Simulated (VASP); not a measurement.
# Bi (Pm-3m) in VASP: single point with LDA

Aim: the single point of Bi with LDA.

Program: VASP 6.6.1. These are calculated values, not measurements. Logs are shortened: lines on timing, memory, paths and dates and some standing lists are left out, and cuts for length are marked.

### Step 1. The cell of the first run

It takes space group Pm-3m (No. 221, cubic). Conventional cell: a = 4.428 Å, b = 4.428 Å, c = 4.428 Å, α = 90.00°, β = 90.00°, γ = 90.00°. Bi (site symmetry m-3m) has 6 Bi at 4.43 Å within 5.8 Å.

### Step 2. Single point, LDA

INCAR reads:

```
PREC = Accurate
ENCUT = 500
EDIFF = 1E-6
ISMEAR = 1
SIGMA = 0.05
LREAL = F
LASPH = T
NELM = 120
ALGO = Normal
ISIF = 2
LWAVE = F
LCHARG = F
NBANDS = 14
GGA_COMPAT = F
```

KPOINTS reads:

```
Automatic mesh
0
Gamma
  5 5 5
```

POSCAR reads:

```
Bi
1.0
    4.4281130000      0.0000000000      0.0000000000
    0.0000000000      4.4281130000      0.0000000000
    0.0000000000      0.0000000000      4.4281130000
Bi
1
Direct
    0.0000000000      0.0000000000      0.0000000000
```

Potentials or basis: VASP PAW LDA potentials, release 64 (Bi_d).

Launch:

```console
$ cat potpaw_LDA.64/Bi_d/POTCAR > POTCAR
$ mpirun -np 1 vasp_std > vasp.out
```

OUTCAR:

```text
PREC = Accurate
   ENCUT = 500
   EDIFF = 1E-6
   ISMEAR = 1
   LREAL = F
   LASPH = T
   NELM = 120
   ISIF = 2

 ion  position               nearest neighbor table
   1  0.000  0.000  0.000-

  LATTYP: Found a simple cubic cell.
 ALAT       =     4.4281130000

  Lattice vectors:

 A1 = (   4.4281130000,   0.0000000000,   0.0000000000)
 A2 = (   0.0000000000,   4.4281130000,   0.0000000000)
 A3 = (   0.0000000000,   0.0000000000,   4.4281130000)

Analysis of symmetry for initial positions (statically):
=====================================================================
 Subroutine PRICEL returns:
 Original cell was already a primitive cell.

 Routine SETGRP: Setting up the symmetry group for a
 simple cubic supercell.

 Subroutine GETGRP returns: Found 48 space group operations
 (whereof 48 operations were pure point group operations)
 out of a pool of 48 trial point group operations.

The static configuration has the point symmetry O_h .

Analysis of symmetry for dynamics (positions and initial velocities):
=====================================================================
 Subroutine PRICEL returns:
 Original cell was already a primitive cell.

 Routine SETGRP: Setting up the symmetry group for a
 simple cubic supercell.

 Subroutine GETGRP returns: Found 48 space group operations
 (whereof 48 operations were pure point group operations)
 out of a pool of 48 trial point group operations.

The dynamic configuration has the point symmetry O_h .

 Subroutine INISYM returns: Found 48 space group operations
 (whereof 48 operations are pure point group operations),
 and found     1 'primitive' translations

----------------------------------------------------------------------------------------

                                     Primitive cell

  volume of cell :      86.8273

  direct lattice vectors                    reciprocal lattice vectors
     4.428113000  0.000000000  0.000000000     0.225829829  0.000000000  0.000000000
     0.000000000  4.428113000  0.000000000     0.000000000  0.225829829  0.000000000
     0.000000000  0.000000000  4.428113000     0.000000000  0.000000000  0.225829829

  length of vectors
     4.428113000  4.428113000  4.428113000     0.225829829  0.225829829  0.225829829

  position of ions in fractional coordinates (direct lattice)
     0.000000000  0.000000000  0.000000000

  ion indices of the primitive-cell ions
   primitive index   ion index
                 1           1

----------------------------------------------------------------------------------------

 KPOINTS: Automatic mesh

Automatic generation of k-mesh.
 Grid dimensions read from file:
 generate k-points for:    5    5    5

 Generating k-lattice:

  Cartesian coordinates                     Fractional coordinates (reciprocal lattice)
     0.045165966  0.000000000  0.000000000     0.200000000  0.000000000  0.000000000
     0.000000000  0.045165966  0.000000000     0.000000000  0.200000000  0.000000000
     0.000000000  0.000000000  0.045165966     0.000000000  0.000000000  0.200000000

  Length of vectors
     0.045165966  0.045165966  0.045165966

  Shift w.r.t. Gamma in fractional coordinates (k-lattice)
     0.000000000  0.000000000  0.000000000

 Subroutine IBZKPT returns following result:
 ===========================================

 Found     10 irreducible k-points:

 Following reciprocal coordinates:
            Coordinates               Weight
  0.000000  0.000000  0.000000      1.000000
  0.200000  0.000000  0.000000      6.000000
  0.400000  0.000000  0.000000      6.000000
  0.200000  0.200000  0.000000     12.000000
  0.400000  0.200000  0.000000     24.000000
  0.400000  0.400000  0.000000     12.000000
  0.200000  0.200000  0.200000      8.000000
  0.400000  0.200000  0.200000     24.000000
  0.400000  0.400000  0.200000     24.000000
  0.400000  0.400000  0.400000      8.000000
   k-points           NKPTS =     10   k-points in BZ     NKDIM =     10   number of bands    NBANDS=     14
   number of dos      NEDOS =    301   number of ions     NIONS =      1
   total plane-waves  NPLWV =  32768
   dimension x,y,z NGX =    32 NGY =   32 NGZ =   32
   dimension x,y,z NGXF=    64 NGYF=   64 NGZF=   64
   ions per type =               1
   NGX,Y,Z   is equivalent  to a cutoff of  12.01, 12.01, 12.01 a.u.
   NGXF,Y,Z  is equivalent  to a cutoff of  24.03, 24.03, 24.03 a.u.
 SYSTEM =  unknown system
   PREC   = accura    normal or accurate (medium, high low for compatibility)
   ISTART =      0    job   : 0-new  1-cont  2-samecut
   ICHARG =      2    charge: 1-file 2-atom 10-const
   ISPIN  =      1    spin polarized calculation?
   LNONCOLLINEAR =      F non collinear calculations
   LSORBIT =      F    spin-orbit coupling
   LASPH  =      T    aspherical Exc in radial PAW
   ENCUT  =  500.0 eV  36.75 Ry    6.06 a.u.   8.07  8.07  8.07*2*pi/ulx,y,z
   NELM   =    120;   NELMIN=  2; NELMDL= -5     # of ELM steps
   EDIFF  = 0.1E-05   stopping-criterion for ELM
   LREAL  =      F    real-space projection
   EDIFFG = 0.1E-04   stopping-criterion for IOM
   NSW    =      0    number of steps for IOM
   IBRION =     -1    ionic relax: 0-MD 1-quasi-New 2-CG
   NFREE  =      0    steps in history (QN), initial steepest desc. (CG)
   ISIF   =      2    stress and relaxation
   ISYM   =      2    0-nonsym 1-usesym 2-fastsym
   POTIM  = 0.5000    time-step for ionic-motion
   TEBEG  =    0.0;   TEEND  =   0.0 temperature during run
   PSTRESS=    0.0 pullay stress
   NELECT =      15.0000    total number of electrons
   NUPDOWN=      -1.0000    fix difference up-down
   EMIN   =  10.00;   EMAX   =-10.00  energy-range for DOS
   EFERMI =   0.00;   METHOD = LEGACY
   ISMEAR =     1;   SIGMA  =   0.05  broadening in eV -4-tet -1-fermi 0-gaus
   EFERMI_NEDOS =   21; number of points for ismear=-14 and -15
   IALGO  =     38    algorithm
   IMIX   =      4    mixing-type and parameters
     AMIX     =   0.40;   BMIX     =  1.00
     AMIX_MAG =   1.60;   BMIX_MAG =  1.00
  volume/ion in A,a.u.               =      86.83       585.94
  Fermi-wavevector in a.u.,A,eV,Ry     =   0.911773  1.723000 11.310922  0.831329
  Thomas-Fermi vector in A             =   2.036091
   LORBIT       =      0    0 simple, 1 ext, 2 COOP (PROOUT), +10 PAW based schemes
   GGA     = CA    functional components
   LHFCALC =     F    Hartree Fock is set to
   AEXX    =    0.0000 exact exchange contribution
   IVDW    =     0    specifies the selected vdW correction
   LEPSILON=     F    determine dielectric tensor
   LRPA    =     F    only Hartree local field effects (RPA)
 non-spin polarized calculation
 Methfessel and Paxton  Order N= 1 SIGMA  =   0.05
  energy-cutoff  :      500.00
  volume of cell :       86.83
 maximum number of plane-waves:      2230
   NGX = 17   NGY = 17   NGZ = 17

 number of electron      14.9999994 magnetization

 Free energy of the ion-electron system (eV)
  ---------------------------------------------------
  ext. energy  EPLUGINS =         0.00000000
  ---------------------------------------------------
  free energy    TOTEN  =        -2.12035426 eV

  energy without entropy =       -2.12262925  energy(sigma->0) =       -2.12111259

 E-fermi :  -0.4314     XC(G=0):  -6.3466

 val. band max:       -0.5163621116   @ k =   0.2000   0.2000   0.0000
 cond. band min:      -0.3904258159   @ k =   0.2000   0.2000   0.2000
 fundamental gap:      0.1259362957
 Fermi energy:        -0.4314159945

 k-point     1 :       0.0000    0.0000    0.0000
  band No.  band energies     occupation
      1     -23.3595      2.00000
      2     -23.3595      2.00000
      3     -23.3532      2.00000
      4     -23.3532      2.00000
      5     -23.3532      2.00000
      6     -10.9525      2.00000
      7       0.3389     -0.00000
      8       0.3389     -0.00000
      9       0.3389     -0.00000
     10       2.5680      0.00000
     11       5.5158      0.00000
     12       5.5158      0.00000
     13      10.7885      0.00000
     14      10.7885      0.00000

 k-point     2 :       0.2000    0.0000    0.0000
  band No.  band energies     occupation
      1     -23.3594      2.00000
      2     -23.3561      2.00000
      3     -23.3539      2.00000
      4     -23.3539      2.00000
      5     -23.3531      2.00000
      6     -10.8815      2.00000
      7      -0.8062      2.00000
      8       0.4452     -0.00000
      9       0.4452     -0.00000
     10       3.3691      0.00000
     11       5.7510      0.00000
     12       6.6621      0.00000
     13       9.2387      0.00000
     14       9.3666      0.00000

 k-point     3 :       0.4000    0.0000    0.0000
  band No.  band energies     occupation
      1     -23.3593      2.00000
      2     -23.3552      2.00000
      3     -23.3552      2.00000
      4     -23.3531      2.00000
      5     -23.3507      2.00000
      6     -10.7592      2.00000
      7      -1.9223      2.00000
      8       0.6329      0.00000
      9       0.6329      0.00000
     10       4.2705      0.00000
     11       6.3210      0.00000
     12       6.5779      0.00000
     13       8.1300      0.00000
     14       8.1300      0.00000
[... 86 lines left out ...]
 k-point     9 :       0.4000    0.4000    0.2000
  band No.  band energies     occupation
      1     -23.3573      2.00000
      2     -23.3558      2.00000
      3     -23.3558      2.00000
      4     -23.3514      2.00000
      5     -23.3461      2.00000
      6     -10.5113      2.00000
      7      -1.3665      2.00000
      8      -1.3017      2.00000
      9      -0.0277     -0.00000
     10       4.0766      0.00000
     11       6.1211      0.00000
     12       6.3711      0.00000
     13       8.0241      0.00000
     14       9.0331      0.00000

 k-point    10 :       0.4000    0.4000    0.4000
  band No.  band energies     occupation
      1     -23.3572      2.00000
      2     -23.3572      2.00000
      3     -23.3572      2.00000
      4     -23.3460      2.00000
      5     -23.3460      2.00000
      6     -10.4008      2.00000
      7      -1.1258      2.00000
      8      -1.0493      2.00000
      9      -1.0493      2.00000
     10       4.5253      0.00000
     11       4.9978      0.00000
     12       4.9978      0.00000
     13       7.2237      0.00000
     14      11.2055      0.00000

------------------------ aborting loop because EDIFF is reached ----------------------------------------

  FORCE on cell =-STRESS in cart. coord.  units (eV):
  Direction    XX          YY          ZZ          XY          YZ          ZX
  --------------------------------------------------------------------------------------
  -------------------------------------------------------------------------------------
  Total       -2.8160102     -2.8160102     -2.8160102     -0.0000000     -0.0000000      0.0000000
  in kB      -51.9623424    -51.9623424    -51.9623424     -0.0000000     -0.0000000      0.0000000
  external PRESSURE =     -51.9623424 kB  Pullay stress =       0.0000000 kB

 VOLUME and BASIS-vectors are now :
 -----------------------------------------------------------------------------
  energy-cutoff  :      500.00
  volume of cell :       86.83
      direct lattice vectors                 reciprocal lattice vectors
     4.428113000  0.000000000  0.000000000     0.225829829  0.000000000  0.000000000
     0.000000000  4.428113000  0.000000000     0.000000000  0.225829829  0.000000000
     0.000000000  0.000000000  4.428113000     0.000000000  0.000000000  0.225829829

 POSITION                                       TOTAL-FORCE (eV/Angst)
 -----------------------------------------------------------------------------------
      0.00000      0.00000      0.00000         0.000000      0.000000      0.000000
 -----------------------------------------------------------------------------------
    total drift:                               -0.000000      0.000000      0.000000

  FREE ENERGIE OF THE ION-ELECTRON SYSTEM (eV)
  ---------------------------------------------------
  free  energy   TOTEN  =        -2.1203542573 eV

  energy  without entropy=       -2.1226292503  energy(sigma->0) =       -2.12111259
```

Wall time 15 s (1 thread of AMD EPYC 7R13, shared host); peak memory 0.12 GiB.

Results:

* Free energy: -2.1204 eV
* Pressure: -5.2 GPa

Levels at points of the mesh, in eV from the Fermi level:
```tsv
k point	band 4	band 5	band 6	band 7	band 8	band 9	band 10	band 11
(0.00, 0.00, 0.00)	-22.92	-22.92	-10.52	0.77	0.77	0.77	3.00	5.95
```

Caveat: spin-orbit coupling is left out, which moves the levels of the heavy elements.
